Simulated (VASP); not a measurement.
# MoSeS in VASP: single point with PBEsol+D4

Aim: the single point of MoSeS with PBEsol+D4.

All numbers are computed with VASP 6.6.1; they aren't measurements. Logs are shortened: lines on timing, memory, paths and dates and some standing lists are left out, and cuts for length are marked.

### Step 1. The cell of the first run

The cell holds a slab with vacuum, 3 atoms: a = 3.185 Å, b = 3.185 Å, c = 25.075 Å, α = 90.00°, β = 90.00°, γ = 120.00°.

### Step 2. Single point, PBEsol+D4

INCAR reads:

```
  PREC = Accurate
  ENCUT = 400
  EDIFF = 1E-6
  ISMEAR = 0
  SIGMA = 0.04
  LREAL = F
  LASPH = T
  NELM = 120
  ALGO = Normal
  ISIF = 2
  LWAVE = F
  LCHARG = F
  LDIPOL = T
  IDIPOL = 3
  DIPOL = 0.5 0.5 0.640
  GGA = PS
  IVDW = 13
  NBANDS = 20
  GGA_COMPAT = F
  NELMDL = -8
```

KPOINTS reads:

```
regular mesh
0
Gamma
  12 12 1
```

POSCAR reads:

```
MoSeS
1.0
    3.1854282926      0.0000000000      0.0000000000
   -1.5927141463      2.7586618233      0.0000000000
    0.0000000000      0.0000000000     25.0752403945
S Mo Se
1 1 1
Direct
    0.6666666667      0.3333333333      0.5754345815
    0.0000000000      1.0000000000      0.6380093841
    0.6666666667      0.3333333333      0.7059400829
```

Potentials or basis: VASP PAW PBE potentials, release 64 (S, Mo_sv, Se).

The run is started by

```bash
> cat potpaw_PBE.64/S/POTCAR potpaw_PBE.64/Mo_sv/POTCAR potpaw_PBE.64/Se/POTCAR > POTCAR
> mpirun -np 1 vasp_std > vasp.out
```

OUTCAR:

```text
PREC = Accurate
   ENCUT = 400
   EDIFF = 1E-6
   ISMEAR = 0
   LREAL = F
   LASPH = T
   NELM = 120
   ISIF = 2
   GGA = PS
   IVDW = 13
   NELMDL = -8

 ion  position               nearest neighbor table
   1  0.667  0.333  0.575-   2 2.42   2 2.42   2 2.42
   2  0.000  0.000  0.638-   1 2.42   1 2.42   1 2.42   3 2.51   3 2.51   3 2.51
   3  0.667  0.333  0.706-   2 2.51   2 2.51   2 2.51

  LATTYP: Found a hexagonal cell.
 ALAT       =     3.1854282926
 C/A-ratio  =     7.8718583786

  Lattice vectors:

 A1 = (   3.1854282926,   0.0000000000,   0.0000000000)
 A2 = (  -1.5927141463,   2.7586618233,   0.0000000000)
 A3 = (   0.0000000000,   0.0000000000,  25.0752403945)

Analysis of symmetry for initial positions (statically):
=====================================================================
 Subroutine PRICEL returns:
 Original cell was already a primitive cell.

 Routine SETGRP: Setting up the symmetry group for a
 hexagonal supercell.

 Subroutine GETGRP returns: Found  6 space group operations
 (whereof  6 operations were pure point group operations)
 out of a pool of 24 trial point group operations.

The static configuration has the point symmetry C_3v.

Analysis of symmetry for dynamics (positions and initial velocities):
=====================================================================
 Subroutine PRICEL returns:
 Original cell was already a primitive cell.

 Routine SETGRP: Setting up the symmetry group for a
 hexagonal supercell.

 Subroutine GETGRP returns: Found  6 space group operations
 (whereof  6 operations were pure point group operations)
 out of a pool of 24 trial point group operations.

The dynamic configuration has the point symmetry C_3v.

 Subroutine INISYM returns: Found  6 space group operations
 (whereof  6 operations are pure point group operations),
 and found     1 'primitive' translations

----------------------------------------------------------------------------------------

                                     Primitive cell

  volume of cell :     220.3492

  direct lattice vectors                    reciprocal lattice vectors
     3.185428293  0.000000000  0.000000000     0.313929528  0.181247297  0.000000000
    -1.592714146  2.758661823  0.000000000     0.000000000  0.362494595  0.000000000
     0.000000000  0.000000000 25.075240394     0.000000000  0.000000000  0.039879977

  length of vectors
     3.185428293  3.185428293 25.075240394     0.362494595  0.362494595  0.039879977

  position of ions in fractional coordinates (direct lattice)
     0.666666667  0.333333333  0.575434581
     0.000000000  0.000000000  0.638009384
     0.666666667  0.333333333  0.705940083

  ion indices of the primitive-cell ions
   primitive index   ion index
                 1           1
                 2           2
                 3           3

----------------------------------------------------------------------------------------

 KPOINTS: regular mesh

Automatic generation of k-mesh.
 Grid dimensions read from file:
 generate k-points for:   12   12    1

 Generating k-lattice:

  Cartesian coordinates                     Fractional coordinates (reciprocal lattice)
     0.026160794  0.015103941  0.000000000     0.083333333  0.000000000  0.000000000
     0.000000000  0.030207883  0.000000000     0.000000000  0.083333333  0.000000000
     0.000000000  0.000000000  0.039879977     0.000000000  0.000000000  1.000000000

  Length of vectors
     0.030207883  0.030207883  0.039879977

  Shift w.r.t. Gamma in fractional coordinates (k-lattice)
     0.000000000  0.000000000  0.000000000

 Subroutine IBZKPT returns following result:
 ===========================================

 Found     19 irreducible k-points:

 Following reciprocal coordinates:
            Coordinates               Weight
  0.000000  0.000000  0.000000      1.000000
  0.083333 -0.000000  0.000000      6.000000
  0.166667 -0.000000  0.000000      6.000000
  0.250000 -0.000000  0.000000      6.000000
  0.333333  0.000000  0.000000      6.000000
  0.416667  0.000000  0.000000      6.000000
[... 11 lines left out ...]
  0.333333  0.250000  0.000000     12.000000
  0.333333  0.333333  0.000000      2.000000
   k-points           NKPTS =     19   k-points in BZ     NKDIM =     19   number of bands    NBANDS=     20
   number of dos      NEDOS =    301   number of ions     NIONS =      3
   total plane-waves  NPLWV =  96768
   dimension x,y,z NGX =    24 NGY =   24 NGZ =  168
   dimension x,y,z NGXF=    48 NGYF=   48 NGZF=  336
   ions per type =               1   1   1
   NGX,Y,Z   is equivalent  to a cutoff of  12.53, 12.53, 11.14 a.u.
   NGXF,Y,Z  is equivalent  to a cutoff of  25.05, 25.05, 22.28 a.u.
 SYSTEM =  unknown system
   PREC   = accura    normal or accurate (medium, high low for compatibility)
   ISTART =      0    job   : 0-new  1-cont  2-samecut
   ICHARG =      2    charge: 1-file 2-atom 10-const
   ISPIN  =      1    spin polarized calculation?
   LNONCOLLINEAR =      F non collinear calculations
   LSORBIT =      F    spin-orbit coupling
   LASPH  =      T    aspherical Exc in radial PAW
   ENCUT  =  400.0 eV  29.40 Ry    5.42 a.u.   5.19  5.19 40.89*2*pi/ulx,y,z
   NELM   =    120;   NELMIN=  2; NELMDL= -8     # of ELM steps
   EDIFF  = 0.1E-05   stopping-criterion for ELM
   LREAL  =      F    real-space projection
[... 7 lines left out ...]
   TEBEG  =    0.0;   TEEND  =   0.0 temperature during run
   PSTRESS=    0.0 pullay stress
   NELECT =      26.0000    total number of electrons
   NUPDOWN=      -1.0000    fix difference up-down
   EMIN   =  10.00;   EMAX   =-10.00  energy-range for DOS
   EFERMI =   0.00;   METHOD = LEGACY
   ISMEAR =     0;   SIGMA  =   0.04  broadening in eV -4-tet -1-fermi 0-gaus
   EFERMI_NEDOS =   21; number of points for ismear=-14 and -15
   IALGO  =     38    algorithm
   IMIX   =      4    mixing-type and parameters
     AMIX     =   0.40;   BMIX     =  1.00
     AMIX_MAG =   1.60;   BMIX_MAG =  1.00
  volume/ion in A,a.u.               =      73.45       495.66
  Fermi-wavevector in a.u.,A,eV,Ry     =   0.802963  1.517380  8.772348  0.644749
  Thomas-Fermi vector in A             =   1.910740
   LORBIT       =      0    0 simple, 1 ext, 2 COOP (PROOUT), +10 PAW based schemes
   GGA     = PS    functional components
   LHFCALC =     F    Hartree Fock is set to
   AEXX    =    0.0000 exact exchange contribution
   IVDW    =    13    specifies the selected vdW correction
   LEPSILON=     F    determine dielectric tensor
   LRPA    =     F    only Hartree local field effects (RPA)
 non-spin polarized calculation
 Gauss-broadening in eV      SIGMA  =   0.04
  energy-cutoff  :      400.00
  volume of cell :      220.35
 maximum number of plane-waves:      4039
 NGX is ok and might be reduce to    24
   NGX = 11   NGY = 11   NGZ = 81

 dipolmoment           0.000000      0.000000      0.000019 electrons x Angstroem

 number of electron      26.0000002 magnetization

 dipolmoment           0.000000      0.000000     -0.033089 electrons x Angstroem

 Free energy of the ion-electron system (eV)
  ---------------------------------------------------
  ext. energy  EPLUGINS =         0.00000000
  ---------------------------------------------------
  free energy    TOTEN  =       -22.46500938 eV

  energy without entropy =      -22.46500938  energy(sigma->0) =      -22.46500938

 E-fermi :  -2.1867     XC(G=0):  -3.1919

 val. band max:       -2.5160887574   @ k =   0.3333   0.3333   0.0000
 cond. band min:      -0.8482249987   @ k =   0.1667   0.1667   0.0000
 fundamental gap:      1.6678637587
 Fermi energy:        -2.1867231985

 k-point     1 :       0.0000    0.0000    0.0000
  band No.  band energies     occupation
      1     -63.2017      2.00000
      2     -37.4261      2.00000
      3     -37.1590      2.00000
      4     -37.1590      2.00000
      5     -16.9347      2.00000
      6     -15.5866      2.00000
[... 12 lines left out ...]
     19       3.0665      0.00000
     20       3.1050      0.00000

 k-point     2 :       0.0833   -0.0000    0.0000
  band No.  band energies     occupation
      1     -63.1992      2.00000
      2     -37.4210      2.00000
      3     -37.1843      2.00000
      4     -37.1647      2.00000
      5     -16.8290      2.00000
      6     -15.5313      2.00000
[... 12 lines left out ...]
     19       3.2263      0.00000
     20       3.2618      0.00000

 k-point     3 :       0.1667   -0.0000    0.0000
  band No.  band energies     occupation
      1     -63.1923      2.00000
      2     -37.4070      2.00000
      3     -37.2533      2.00000
      4     -37.1805      2.00000
      5     -16.5261      2.00000
      6     -15.3732      2.00000
[... 12 lines left out ...]
     19       3.6304      0.00000
     20       3.6802      0.00000

 k-point     4 :       0.2500   -0.0000    0.0000
  band No.  band energies     occupation
      1     -63.1830      2.00000
      2     -37.3879      2.00000
      3     -37.3465      2.00000
      4     -37.2020      2.00000
      5     -16.0713      2.00000
      6     -15.1376      2.00000
[... 12 lines left out ...]
     19       4.2339      0.00000
     20       4.3356      0.00000

 k-point     5 :       0.3333    0.0000    0.0000
  band No.  band energies     occupation
      1     -63.1736      2.00000
      2     -37.4381      2.00000
      3     -37.3685      2.00000
      4     -37.2235      2.00000
      5     -15.5509      2.00000
      6     -14.8710      2.00000
[... 12 lines left out ...]
     19       4.8621      0.00000
     20       5.0760      0.00000
[... 238 lines left out ...]
      6     -14.4516      2.00000
[... 12 lines left out ...]
     19       6.1156      0.00000
     20       6.5263      0.00000

 k-point    17 :       0.2500    0.2500    0.0000
  band No.  band energies     occupation
      1     -63.1642      2.00000
      2     -37.4604      2.00000
      3     -37.3493      2.00000
      4     -37.3151      2.00000
      5     -14.9699      2.00000
      6     -14.5421      2.00000
[... 12 lines left out ...]
     19       5.5226      0.00000
     20       5.9406      0.00000

 k-point    18 :       0.3333    0.2500    0.0000
  band No.  band energies     occupation
      1     -63.1608      2.00000
      2     -37.4648      2.00000
      3     -37.3521      2.00000
      4     -37.3423      2.00000
      5     -14.7369      2.00000
      6     -14.3951      2.00000
[... 12 lines left out ...]
     19       5.3986      0.00000
     20       6.4984      0.00000

 k-point    19 :       0.3333    0.3333    0.0000
  band No.  band energies     occupation
      1     -63.1595      2.00000
      2     -37.4362      2.00000
      3     -37.3959      2.00000
      4     -37.3398      2.00000
      5     -14.6543      2.00000
      6     -14.3356      2.00000
[... 12 lines left out ...]
     19       4.5833      0.00000
     20       6.8667      0.00000

------------------------ aborting loop because EDIFF is reached ----------------------------------------

 vacuum level on the upper side and lower side of the slab       (xc-potential included)        -0.339         0.326

  DFT-D4 for vdW energy calculation

  Edisp (eV):   -0.53924

  FORCE on cell =-STRESS in cart. coord.  units (eV):
  Direction    XX          YY          ZZ          XY          YZ          ZX
  --------------------------------------------------------------------------------------
  -------------------------------------------------------------------------------------
  Total      -0.46445    -0.46445    -1.25475     0.00000     0.00000     0.00000
  in kB      -3.37708    -3.37708    -9.12342     0.00000     0.00000     0.00000
  external pressure =       -5.29 kB  Pullay stress =        0.00 kB

 VOLUME and BASIS-vectors are now :
 -----------------------------------------------------------------------------
  energy-cutoff  :      400.00
  volume of cell :      220.35
      direct lattice vectors                 reciprocal lattice vectors
     3.185428293  0.000000000  0.000000000     0.313929528  0.181247297  0.000000000
    -1.592714146  2.758661823  0.000000000     0.000000000  0.362494595  0.000000000
     0.000000000  0.000000000 25.075240394     0.000000000  0.000000000  0.039879977

 POSITION                                       TOTAL-FORCE (eV/Angst)
 -----------------------------------------------------------------------------------
      1.59271      0.91955     14.42916         0.000000     -0.000000      0.673213
      0.00000      0.00000     15.99824         0.000000      0.000000     -0.619832
      1.59271      0.91955     17.70162        -0.000000     -0.000000     -0.053382
 -----------------------------------------------------------------------------------
    total drift:                               -0.000000      0.000000      0.000102

  FREE ENERGIE OF THE ION-ELECTRON SYSTEM (eV)
  ---------------------------------------------------
  free  energy   TOTEN  =       -23.0042540734 eV

  energy  without entropy=      -23.0042540734  energy(sigma->0) =      -23.00425407

 vacuum level on the upper side and lower side of the slab         2.737         3.420
```

It used 120 s of CPU time on 1 thread of Intel Xeon 8481C (shared host).

What came out:

```yaml
Free_energy: -23.0043 eV
Largest_force: 0.673 eV/Å
Band_gap_on_the_k_mesh: 1.67 eV (least direct gap 1.79 eV)
Dispersion_energy_per_atom: -0.180 eV
```

Forces in eV/Å, atoms in the order of the input:
```
S    0.000  0.000  0.673
Mo   0.000  0.000 -0.620
Se   0.000  0.000 -0.053
```

Levels at points of the mesh, in eV from the valence-band top:
| k point | band 9 | band 10 | band 11 | band 12 | band 13 | band 14 | band 15 | band 16 | band 17 | band 18 |
| --- | --- | --- | --- | --- | --- | --- | --- | --- | --- | --- |
| (0.00, 0.00, 0.00) | -2.31 | -2.10 | -1.10 | -1.10 | -0.29 | 2.89 | 2.89 | 3.34 | 3.34 | 4.82 |
| (0.50, 0.00, 0.00) | -4.00 | -2.92 | -2.05 | -0.71 | -0.61 | 2.29 | 2.65 | 3.74 | 4.27 | 5.87 |

Caveat: the PAW data sets were made with another functional, which shifts forces and pressure a little.
